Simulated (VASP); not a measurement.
# FeSi (P2_13) in VASP: single point with PBE

Aim: the single point of FeSi with PBE.

Program: VASP 6.6.1. These are calculated values, not measurements. Logs are shortened: lines on timing, memory, paths and dates and some standing lists are left out, and cuts for length are marked.

## Step 1: The cell of the first run

The structure is cubic, space group P2_13 (No. 198). Conventional cell: a = 4.488 Å, b = 4.488 Å, c = 4.488 Å, α = 90.00°, β = 90.00°, γ = 90.00°. Within 3.0 Å of Fe (site symmetry 3) lie 7 Si at 2.29 to 2.53 Å and 6 Fe at 2.75 Å. Within 3.0 Å of Si (site symmetry 3) lie 7 Fe at 2.29 to 2.53 Å and 6 Si at 2.78 Å.

## Step 2: Single point, PBE

Input file INCAR:

```
SYSTEM = FeSi
ALGO     = Normal         ! electronic algorithm
EDIFF    = 1E-6           ! SCF threshold, eV
ENCUT    = 600            ! plane-wave cutoff, eV
GGA      = PE             ! functional
GGA_COMPAT= .FALSE.      
ISIF     = 2              ! what is computed and relaxed
ISMEAR   = 0              ! smearing method
LASPH    = .TRUE.         ! aspherical terms in the spheres
LCHARG   = .FALSE.        ! write CHGCAR
LREAL    = .FALSE.        ! projectors in reciprocal space
LWAVE    = .FALSE.        ! write WAVECAR
NBANDS   = 34             ! bands
NELM     = 120            ! most SCF steps
PREC     = Accurate       ! precision mode
SIGMA    = 0.05           ! smearing width, eV
```

Input file KPOINTS:

```
k-points
0
G
  8 8 8
  0 0 0
```

Input file POSCAR:

```
FeSi
1.0
    4.4880000000      0.0000000000      0.0000000000
    0.0000000000      4.4880000000      0.0000000000
    0.0000000000      0.0000000000      4.4880000000
Fe Si
4 4
Direct
    0.1346604143      0.1346604143      0.1346604143
    0.3653395857      0.8653395857      0.6346604143
    0.6346604143      0.3653395857      0.8653395857
    0.8653395857      0.6346604143      0.3653395857
    0.8401298048      0.8401298048      0.8401298048
    0.6598701952      0.1598701952      0.3401298048
    0.3401298048      0.6598701952      0.1598701952
    0.1598701952      0.3401298048      0.6598701952
```

Potentials or basis: VASP PAW PBE potentials, release 64 (Fe, Si).

Started as:

```bash
$ cat potpaw_PBE.64/Fe/POTCAR potpaw_PBE.64/Si/POTCAR > POTCAR
$ mpirun -np 1 vasp_std > vasp.out
```

OUTCAR:

```text
SYSTEM = FeSi
   EDIFF = 1E-6
   ENCUT = 600
   GGA = PE
   ISIF = 2
   ISMEAR = 0
   LASPH = .TRUE.
   LREAL = .FALSE.
   NELM = 120
   PREC = Accurate

 ion  position               nearest neighbor table
   1  0.135  0.135  0.135-   5 2.29   6 2.32   7 2.32   8 2.32   7 2.53   8 2.53   6 2.53   3 2.75
                             4 2.75   2 2.75   2 2.75   4 2.75   3 2.75
   2  0.365  0.865  0.635-   6 2.29   5 2.32   7 2.32   8 2.32   7 2.53   8 2.53   5 2.53   1 2.75
                             1 2.75   3 2.75   3 2.75   4 2.75   4 2.75
   3  0.635  0.365  0.865-   7 2.29   6 2.32   5 2.32   8 2.32   8 2.53   6 2.53   5 2.53   1 2.75
                             4 2.75   2 2.75   2 2.75   4 2.75   1 2.75
   4  0.865  0.635  0.365-   8 2.29   6 2.32   7 2.32   5 2.32   6 2.53   5 2.53   7 2.53   1 2.75
                             3 2.75   2 2.75   1 2.75   2 2.75   3 2.75
   5  0.840  0.840  0.840-   1 2.29   2 2.32   3 2.32   4 2.32   3 2.53   4 2.53   2 2.53   6 2.78
                             7 2.78   8 2.78   6 2.78   8 2.78   7 2.78
   6  0.660  0.160  0.340-   2 2.29   1 2.32   3 2.32   4 2.32   3 2.53   4 2.53   1 2.53   8 2.78
                             5 2.78   5 2.78   7 2.78   7 2.78   8 2.78
   7  0.340  0.660  0.160-   3 2.29   2 2.32   1 2.32   4 2.32   4 2.53   2 2.53   1 2.53   8 2.78
                             5 2.78   8 2.78   6 2.78   6 2.78   5 2.78
   8  0.160  0.340  0.660-   4 2.29   2 2.32   3 2.32   1 2.32   2 2.53   1 2.53   3 2.53   7 2.78
                             5 2.78   7 2.78   5 2.78   6 2.78   6 2.78

  LATTYP: Found a simple cubic cell.
 ALAT       =     4.4880000000

  Lattice vectors:

 A1 = (   4.4880000000,   0.0000000000,   0.0000000000)
 A2 = (   0.0000000000,   4.4880000000,   0.0000000000)
 A3 = (   0.0000000000,   0.0000000000,   4.4880000000)

Analysis of symmetry for initial positions (statically):
=====================================================================
 Subroutine PRICEL returns:
 Original cell was already a primitive cell.

 Routine SETGRP: Setting up the symmetry group for a
 simple cubic supercell.

 Subroutine GETGRP returns: Found 12 space group operations
 (whereof  3 operations were pure point group operations)
 out of a pool of 48 trial point group operations.

The static configuration has the point symmetry C_3 .
 The point group associated with its full space group is T   .

Analysis of symmetry for dynamics (positions and initial velocities):
=====================================================================
 Subroutine PRICEL returns:
 Original cell was already a primitive cell.

 Routine SETGRP: Setting up the symmetry group for a
 simple cubic supercell.

 Subroutine GETGRP returns: Found 12 space group operations
[... 126 lines left out ...]
   PSTRESS=    0.0 pullay stress
   NELECT =      48.0000    total number of electrons
   NUPDOWN=      -1.0000    fix difference up-down
   EMIN   =  10.00;   EMAX   =-10.00  energy-range for DOS
   EFERMI =   0.00;   METHOD = LEGACY
   ISMEAR =     0;   SIGMA  =   0.05  broadening in eV -4-tet -1-fermi 0-gaus
   EFERMI_NEDOS =   21; number of points for ismear=-14 and -15
   IALGO  =     38    algorithm
   IMIX   =      4    mixing-type and parameters
     AMIX     =   0.40;   BMIX     =  1.00
     AMIX_MAG =   1.60;   BMIX_MAG =  1.00
  volume/ion in A,a.u.               =      11.30        76.25
  Fermi-wavevector in a.u.,A,eV,Ry     =   1.325671  2.505155 23.910925  1.757403
  Thomas-Fermi vector in A             =   2.455115
   LORBIT       =      0    0 simple, 1 ext, 2 COOP (PROOUT), +10 PAW based schemes
   GGA     = PE    functional components
   LHFCALC =     F    Hartree Fock is set to
   AEXX    =    0.0000 exact exchange contribution
   IVDW    =     0    specifies the selected vdW correction
   LEPSILON=     F    determine dielectric tensor
   LRPA    =     F    only Hartree local field effects (RPA)
 non-spin polarized calculation
 Gauss-broadening in eV      SIGMA  =   0.05
  energy-cutoff  :      600.00
  volume of cell :       90.40
 maximum number of plane-waves:      3036
   NGX = 17   NGY = 17   NGZ = 17

 number of electron      47.9999984 magnetization

 Free energy of the ion-electron system (eV)
  ---------------------------------------------------
  ext. energy  EPLUGINS =         0.00000000
  ---------------------------------------------------
  free energy    TOTEN  =       -58.73969027 eV

  energy without entropy =      -58.73915793  energy(sigma->0) =      -58.73942410

 E-fermi :   9.4552     XC(G=0): -12.6648

 val. band max:        9.3719141199   @ k =  -0.1250   0.3750   0.0000
 cond. band min:       9.5358332008   @ k =   0.2500   0.2500   0.0000
 fundamental gap:      0.1639190809
 Fermi energy:         9.4552496771

 k-point     1 :       0.0000    0.0000    0.0000
  band No.  band energies     occupation
      1      -3.6482      2.00000
      2       1.6149      2.00000
      3       1.6149      2.00000
      4       1.6149      2.00000
      5       4.4409      2.00000
      6       4.4409      2.00000
[... 877 lines left out ...]
     33      13.4688      0.00000
     34      14.2157      0.00000

 [... further k-points ...]

------------------------ aborting loop because EDIFF is reached ----------------------------------------

  FORCE on cell =-STRESS in cart. coord.  units (eV):
  Direction    XX          YY          ZZ          XY          YZ          ZX
  --------------------------------------------------------------------------------------
  -------------------------------------------------------------------------------------
  Total       -3.0276157     -3.0276157     -3.0276157      0.0000000      0.0000000      0.0000000
  in kB      -53.6602617    -53.6602617    -53.6602617      0.0000000      0.0000000      0.0000000
  external PRESSURE =     -53.6602617 kB  Pullay stress =       0.0000000 kB

 VOLUME and BASIS-vectors are now :
 -----------------------------------------------------------------------------
  energy-cutoff  :      600.00
  volume of cell :       90.40
      direct lattice vectors                 reciprocal lattice vectors
     4.488000000  0.000000000  0.000000000     0.222816399  0.000000000  0.000000000
     0.000000000  4.488000000  0.000000000     0.000000000  0.222816399  0.000000000
     0.000000000  0.000000000  4.488000000     0.000000000  0.000000000  0.222816399

 POSITION                                       TOTAL-FORCE (eV/Angst)
 -----------------------------------------------------------------------------------
      0.60436      0.60436      0.60436         0.018965      0.018965      0.018965
      1.63964      3.88364      2.84836        -0.018965     -0.018965      0.018965
      2.84836      1.63964      3.88364         0.018965     -0.018965     -0.018965
      3.88364      2.84836      1.63964        -0.018965      0.018965     -0.018965
      3.77050      3.77050      3.77050         0.001688      0.001688      0.001688
      2.96150      0.71750      1.52650        -0.001688     -0.001688      0.001688
      1.52650      2.96150      0.71750         0.001688     -0.001688     -0.001688
      0.71750      1.52650      2.96150        -0.001688      0.001688     -0.001688
 -----------------------------------------------------------------------------------
    total drift:                               -0.000000     -0.000001      0.000000

  FREE ENERGIE OF THE ION-ELECTRON SYSTEM (eV)
  ---------------------------------------------------
  free  energy   TOTEN  =       -58.7396902741 eV

  energy  without entropy=      -58.7391579289  energy(sigma->0) =      -58.73942410
```

OSZICAR:

```text
N       E                     dE             d eps       ncg     rms          rms(c)
DAV:   1     0.367279849859E+03    0.36728E+03   -0.21566E+04  3060   0.175E+03
DAV:   2    -0.334526753178E+02   -0.40073E+03   -0.38042E+03  3060   0.382E+02
DAV:   3    -0.650438324973E+02   -0.31591E+02   -0.28510E+02  3550   0.125E+02
DAV:   4    -0.666261559958E+02   -0.15823E+01   -0.15535E+01  4496   0.268E+01
DAV:   5    -0.666552962634E+02   -0.29140E-01   -0.29109E-01  4320   0.377E+00    0.312E+01
DAV:   6    -0.727232433856E+02   -0.60679E+01   -0.15444E+02  4602   0.148E+02    0.333E+01
DAV:   7    -0.588723432301E+02    0.13851E+02   -0.59005E+01  4290   0.106E+02    0.880E+00
DAV:   8    -0.588553869227E+02    0.16956E-01   -0.40054E+00  3866   0.121E+01    0.338E+00
DAV:   9    -0.587494270064E+02    0.10596E+00   -0.32642E-01  4908   0.610E+00    0.140E+00
DAV:  10    -0.587402624226E+02    0.91646E-02   -0.22155E-02  4238   0.114E+00    0.409E-01
DAV:  11    -0.587398323574E+02    0.43007E-03   -0.29191E-03  4620   0.536E-01    0.205E-01
DAV:  12    -0.587396963426E+02    0.13601E-03   -0.28256E-04  4282   0.157E-01    0.687E-02
DAV:  13    -0.587396925663E+02    0.37764E-05   -0.95528E-05  4772   0.589E-02    0.406E-02
DAV:  14    -0.587396903072E+02    0.22591E-05   -0.12731E-05  3706   0.267E-02    0.567E-03
DAV:  15    -0.587396902741E+02    0.33095E-07   -0.12874E-06  1778   0.157E-02
   1 F= -.58739690E+02 E0= -.58739424E+02  d E =-.532345E-03
```

stdout:

```text
POSCAR found type information on POSCAR FeSi
 POSCAR found :  2 types and       8 ions
 scaLAPACK will be used
 LDA part: xc-table for (Slater+PW92), standard interpolation
 POSCAR, INCAR and KPOINTS ok, starting setup
 FFT: planning ... GRIDC
 FFT: planning ... GRID_SOFT
 FFT: planning ... GRID
 WAVECAR not read
 entering main loop
```

Run time: 4.2 min. Hardware: 1 thread of Intel Xeon 8481C, shared host; peak memory 0.28 GiB.

Results:

* Free energy: -58.7397 eV
* Pressure: -5.4 GPa
* Largest force: 0.033 eV/Å
* Band gap on the k mesh: 0.16 eV (least direct gap 0.17 eV)

Forces in eV/Å, atoms in the order of the input:
```
Fe   0.019  0.019  0.019
Fe  -0.019 -0.019  0.019
Fe   0.019 -0.019 -0.019
Fe  -0.019  0.019 -0.019
Si   0.002  0.002  0.002
Si  -0.002 -0.002  0.002
Si   0.002 -0.002 -0.002
Si  -0.002  0.002 -0.002
```

Caveat: the cell stands under tension.
